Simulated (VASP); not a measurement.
Write the native input for VASP 6.6.1 that does the following.

```yaml
Task: single point
Functional: PBE
Potentials_or_basis: VASP PAW PBE potentials, release 64 (Ru_pv, Ir)
Cutoff: 500 eV
k_mesh: 6 × 6 × 1
Occupations: gaussian, width 0.1 eV
Spin: collinear spin, ferromagnetic start
Starting_moments: "[1.0, 1.0, 1.0, 1.0, 1.0, 1.0, 1.0, 1.0, 1.0, 1.0] μB"
Dipole_correction: no
Further_INCAR_settings: ALGO = Normal; EDIFF = 1e-06; NBANDS = 65
```

The structure of Ir4Ru lies in POSCAR:

```
Ir4Ru
1.0
    2.7661270700      0.0000000000      0.0000000000
   -1.3830635350      2.3955363127      0.0000000000
    0.0000000000      0.0000000000     21.7843283739
Ru Ir
2 8
Direct
    0.3333333333      0.6666666667      0.7500000000
    0.6666666667      0.3333333333      0.2500000000
    0.3333333333      0.6666666667      0.9496804873
    0.3333333333      0.6666666667      0.1522588712
    0.3333333333      0.6666666667      0.3477411288
    0.3333333333      0.6666666667      0.5503195127
    0.6666666667      0.3333333333      0.0503195127
    0.6666666667      0.3333333333      0.4496804873
    0.6666666667      0.3333333333      0.6522588712
    0.6666666667      0.3333333333      0.8477411288
```

One way to write it, as run:

INCAR

```
PREC = Accurate
ENCUT = 500
EDIFF = 1E-6
ISMEAR = 0
SIGMA = 0.1
LREAL = F
LASPH = T
NELM = 200
ALGO = Normal
ISIF = 2
LWAVE = F
LCHARG = T
ISPIN = 2
MAGMOM = 1 1 1 1 1 1 1 1 1 1
LORBIT = 11
LMAXMIX = 4
GGA = PE
LELF = T
LVHAR = T
NBANDS = 65
GGA_COMPAT = F
```

KPOINTS

```
Automatic mesh
0
Gamma
  6 6 1
```

Potentials or basis: VASP PAW PBE potentials, release 64 (Ru_pv, Ir).

Run with:

```console
$ cat potpaw_PBE.64/Ru_pv/POTCAR potpaw_PBE.64/Ir/POTCAR > POTCAR
$ mpirun -np 1 vasp_std > vasp.out
```

Results of the run:

```
Pressure                                              : 0.3 GPa
Largest force                                         : 0.023 eV/Å
Band gap on the k mesh                                : zero (filled and empty bands overlap)
Net moment                                            : 0.00 μB per cell
Valence electrons inside the program's atomic spheres : Ru 12.60; Ir 8.30, 8.32 (each value once)
```

Caveat: the k points lie up to 0.44 Å⁻¹ apart, too coarse for converged energies and pressures of a metal; spin-orbit coupling is left out, which moves the levels of the heavy elements.

Run time: 4.8 min on 1 thread of Oxide Virtual Turin-like Processor (shared host), peak memory 0.3 GiB.
